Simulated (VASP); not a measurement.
# TiAl (P4/mmm) in VASP: vibrations by perturbation theory with LDA

Aim: the vibrations by perturbation theory of TiAl with LDA.

Everything below comes from runs of VASP 6.6.1. Logs are shortened: lines on timing, memory, paths and dates and some standing lists are left out, and cuts for length are marked.

### 1 The cell of the first run

The structure is tetragonal, space group P4/mmm (No. 123). Conventional cell: a = 2.769 Å, b = 2.769 Å, c = 3.998 Å, α = 90.00°, β = 90.00°, γ = 90.00°. Within 3.6 Å of Ti (site symmetry 4/mmm) lie 4 Ti at 2.77 Å and 8 Al at 2.80 Å. Within 3.6 Å of Al (site symmetry 4/mmm) lie 4 Al at 2.77 Å and 8 Ti at 2.80 Å.

### 2 Vibrations by perturbation theory, LDA

Input file INCAR:

```
ALGO = Normal
EDIFF = 1E-8
ENCUT = 520
GGA = CA
IBRION = 8
ISIF = 2
ISMEAR = -1
LASPH = True
LCHARG = True
LREAL = False
LWAVE = False
NELM = 60
NSW = 1
PREC = Accurate
SIGMA = 0.15
```

Input file KPOINTS:

```
k-points
0
Gamma
  12 12 12
```

Input file POSCAR:

```
TiAl
1.0
    2.7689159860      0.0000000000      0.0000000000
    0.0000000000      2.7689159860      0.0000000000
    0.0000000000      0.0000000000      3.9980722979
Ti Al
1 1
Direct
    0.5000000000      0.5000000000      0.5000000000
    0.0000000000      0.0000000000      0.0000000000
```

Potentials or basis: VASP PAW LDA potentials, release 64 (Ti_sv, Al).

On the command line:

```sh
cat potpaw_LDA.64/Ti_sv/POTCAR potpaw_LDA.64/Al/POTCAR > POTCAR
mpirun -np 1 vasp_std > vasp.out
```

OUTCAR:

```text
EDIFF = 1E-8
   ENCUT = 520
   GGA = CA
   IBRION = 8
   ISIF = 2
   ISMEAR = -1
   LASPH = True
   LREAL = False
   NELM = 60
   NSW = 1
   PREC = Accurate

 ion  position               nearest neighbor table
   1  0.500  0.500  0.500-   2 2.80   2 2.80   2 2.80   2 2.80   2 2.80   2 2.80   2 2.80   2 2.80

   2  0.000  0.000  0.000-   1 2.80   1 2.80   1 2.80   1 2.80   1 2.80   1 2.80   1 2.80   1 2.80

  LATTYP: Found a simple tetragonal cell.
 ALAT       =     2.7689159860
 C/A-ratio  =     1.4439124618

  Lattice vectors:

 A1 = (   2.7689159860,   0.0000000000,   0.0000000000)
 A2 = (   0.0000000000,   2.7689159860,   0.0000000000)
 A3 = (   0.0000000000,   0.0000000000,   3.9980722979)

Analysis of symmetry for initial positions (statically):
=====================================================================
 Subroutine PRICEL returns:
 Original cell was already a primitive cell.

 Routine SETGRP: Setting up the symmetry group for a
 simple tetragonal supercell.

 Subroutine GETGRP returns: Found 16 space group operations
 (whereof 16 operations were pure point group operations)
 out of a pool of 16 trial point group operations.

The static configuration has the point symmetry D_4h.

Analysis of symmetry for dynamics (positions and initial velocities):
=====================================================================
 Subroutine PRICEL returns:
 Original cell was already a primitive cell.

 Routine SETGRP: Setting up the symmetry group for a
 simple tetragonal supercell.

 Subroutine GETGRP returns: Found 16 space group operations
 (whereof 16 operations were pure point group operations)
 out of a pool of 16 trial point group operations.

The dynamic configuration has the point symmetry D_4h.

 Subroutine INISYM returns: Found 16 space group operations
 (whereof 16 operations are pure point group operations),
 and found     1 'primitive' translations

----------------------------------------------------------------------------------------

                                     Primitive cell

  volume of cell :      30.6528

  direct lattice vectors                    reciprocal lattice vectors
     2.768915986  0.000000000  0.000000000     0.361152164  0.000000000  0.000000000
     0.000000000  2.768915986  0.000000000     0.000000000  0.361152164  0.000000000
     0.000000000  0.000000000  3.998072298     0.000000000  0.000000000  0.250120539

  length of vectors
     2.768915986  2.768915986  3.998072298     0.361152164  0.361152164  0.250120539

  position of ions in fractional coordinates (direct lattice)
     0.500000000  0.500000000  0.500000000
     0.000000000  0.000000000  0.000000000

  ion indices of the primitive-cell ions
   primitive index   ion index
                 1           1
                 2           2

----------------------------------------------------------------------------------------

 KPOINTS: k-points

Automatic generation of k-mesh.
 Grid dimensions read from file:
 generate k-points for:   12   12   12

 Generating k-lattice:

  Cartesian coordinates                     Fractional coordinates (reciprocal lattice)
     0.030096014  0.000000000  0.000000000     0.083333333  0.000000000  0.000000000
     0.000000000  0.030096014  0.000000000     0.000000000  0.083333333  0.000000000
     0.000000000  0.000000000  0.020843378     0.000000000  0.000000000  0.083333333

  Length of vectors
     0.030096014  0.030096014  0.020843378

  Shift w.r.t. Gamma in fractional coordinates (k-lattice)
     0.000000000  0.000000000  0.000000000

[... 81 lines left out ...]
 non-spin polarized calculation
  energy-cutoff  :      520.00
  volume of cell :       30.65
 maximum number of plane-waves:       856
 NGX is ok and might be reduce to    24

--------------------------------------- Ionic step        1  -------------------------------------------

 number of electron      14.9999998 magnetization

 Free energy of the ion-electron system (eV)
  ---------------------------------------------------
  ext. energy  EPLUGINS =         0.00000000
  ---------------------------------------------------
  free energy    TOTEN  =       -13.65108627 eV

  energy without entropy =      -13.52480627  energy(sigma->0) =      -13.58794627

 E-fermi :   8.7069     XC(G=0): -11.5124

 val. band max:        8.6949803485   @ k =   0.4167   0.1667   0.4167
 cond. band min:       8.7235907075   @ k =   0.1667   0.0833   0.2500
 fundamental gap:      0.0286103589
 Fermi energy:         8.7069338663

 k-point     1 :       0.0000    0.0000    0.0000
  band No.  band energies     occupation
      1     -47.1258      2.00000
      2     -23.8992      2.00000
      3     -23.4240      2.00000
      4     -23.4240      2.00000
      5      -0.5471      2.00000
      6       6.7043      2.00000
      7       7.7529      1.99655
      8       8.4369      1.71636
      9      10.9648      0.00000
     10      10.9648      0.00000
     11      12.1442      0.00000
[... 309 lines left out ...]
 k-point    24 :       0.4167    0.3333    0.0000
  band No.  band energies     occupation
      1     -46.9980      2.00000
      2     -23.9121      2.00000
      3     -23.7962      2.00000
      4     -23.7791      2.00000
      5       4.4184      2.00000
      6       6.6190      2.00000
      7       7.9470      1.98747
      8       8.5573      1.46124
      9       8.8641      0.51929
     10       9.9759      0.00042
     11      12.6759      0.00000

 [... further k-points ...]

------------------------ aborting loop because EDIFF is reached ----------------------------------------

  FORCE on cell =-STRESS in cart. coord.  units (eV):
  Direction    XX          YY          ZZ          XY          YZ          ZX
  --------------------------------------------------------------------------------------
  -------------------------------------------------------------------------------------
  Total        0.0281557      0.0281557      0.0369050      0.0000000      0.0000000      0.0000000
  in kB        1.4716587      1.4716587      1.9289719      0.0000000      0.0000000      0.0000000
  external PRESSURE =       1.6240964 kB  Pullay stress =       0.0000000 kB

 VOLUME and BASIS-vectors are now :
 -----------------------------------------------------------------------------
  energy-cutoff  :      520.00
  volume of cell :       30.65
      direct lattice vectors                 reciprocal lattice vectors
     2.768915986  0.000000000  0.000000000     0.361152164  0.000000000  0.000000000
     0.000000000  2.768915986  0.000000000     0.000000000  0.361152164  0.000000000
     0.000000000  0.000000000  3.998072298     0.000000000  0.000000000  0.250120539

 POSITION                                       TOTAL-FORCE (eV/Angst)
 -----------------------------------------------------------------------------------
      1.38446      1.38446      1.99904         0.000000      0.000000      0.000000
      0.00000      0.00000      0.00000         0.000000      0.000000      0.000000
 -----------------------------------------------------------------------------------
    total drift:                                0.000000      0.000000     -0.000000

  FREE ENERGIE OF THE ION-ELECTRON SYSTEM (eV)
  ---------------------------------------------------
  free  energy   TOTEN  =       -13.6510862658 eV

  energy  without entropy=      -13.5248062688  energy(sigma->0) =      -13.58794627

[... ionic steps 2 to 3 ...]

--------------------------------------- Ionic step        4  -------------------------------------------

------------------------ aborting loop because EDIFF is reached ----------------------------------------
[... 11 lines left out ...]
[... ionic steps 8 to 8 ...]

--------------------------------------- Ionic step        9  -------------------------------------------

 Free energy of the ion-electron system (eV)
  ---------------------------------------------------
  ---------------------------------------------------
  free energy    TOTEN  =        -0.01120496 eV

  energy without entropy =       -0.01120490

------------------------ aborting loop because EDIFF is reached ----------------------------------------

 INTERNAL STRAIN TENSOR  FOR ION    2  DIRECTION 3   (eV/Angst):
 -----------------------------------------------------------------------------
     0.01318  0.00000  0.00000
     0.00000  0.01318  0.00000
     0.00000  0.00000 -0.00449

 INTERNAL STRAIN TENSOR FOR ION    2 for displacements in x,y,z  (eV/Angst):
          X           Y           Z          XY          YZ          ZX
  --------------------------------------------------------------------------------
  x     0.00000     0.00000     0.00000     0.00000     0.00000     0.00000
  y     0.00000     0.00000     0.00000     0.00000     0.00000     0.00000
  z     0.00000     0.00000     0.00000     0.00000     0.00000     0.00000

 SECOND DERIVATIVES (NOT SYMMETRIZED)
 ------------------------------------
               1X          1Y          1Z          2X          2Y          2Z
  1X    -4.747989    0.000000    0.000000    4.747989    0.000000    0.000000
  1Y     0.000000   -4.747989    0.000000    0.000000    4.747989    0.000000
  1Z     0.000000    0.000000   -6.547216    0.000000   -0.000000    6.547216
  2X     4.741050    0.000000    0.000000   -4.741050    0.000000    0.000000
  2Y     0.000000    4.741050    0.000000    0.000000   -4.741050    0.000000
  2Z     0.000000    0.000000    6.536403    0.000000    0.000000   -6.536403

 Eigenvectors and eigenvalues of the dynamical matrix
 ----------------------------------------------------

   1 f  =    9.624348 THz    60.471563 2PiTHz  321.033700 cm-1    39.803088 meV
             X         Y         Z           dx          dy          dz
      1.384458  1.384458  1.999036     0.000000    0.000000   -0.600663
      0.000000  0.000000  0.000000     0.000000    0.000000    0.799502
[... 21 lines left out ...]
   6 f/i=    0.003820 THz     0.023999 2PiTHz    0.127406 cm-1     0.015796 meV
             X         Y         Z           dx          dy          dz
      1.384458  1.384458  1.999036     0.000000    0.000000    0.799502
      0.000000  0.000000  0.000000     0.000000    0.000000    0.600663

--------------------------------------------------------------------------------------------------------

 ELASTIC MODULI CONTR FROM IONIC RELAXATION (kBar)
 Direction    XX          YY          ZZ          XY          YZ          ZX
 --------------------------------------------------------------------------------
 XX           0.0000      0.0000      0.0000      0.0000      0.0000      0.0000
 YY           0.0000      0.0000      0.0000      0.0000      0.0000      0.0000
 ZZ           0.0000      0.0000      0.0000      0.0000      0.0000      0.0000
 XY           0.0000      0.0000      0.0000      0.0000      0.0000      0.0000
 YZ           0.0000      0.0000      0.0000      0.0000      0.0000      0.0000
 ZX           0.0000      0.0000      0.0000      0.0000      0.0000      0.0000
 --------------------------------------------------------------------------------
```

Wall time 4.9 min (1 thread of Intel Xeon 6975P-C (Granite Rapids), shared host); peak memory 0.43 GiB.

What came out:

```
Highest phonon frequency at Γ : 321 cm⁻¹
```

Phonon frequencies in cm⁻¹ (negative: imaginary):
```
              q point        frequencies
(0.000, 0.000, 0.000)  0 0 0 273 273 321
```
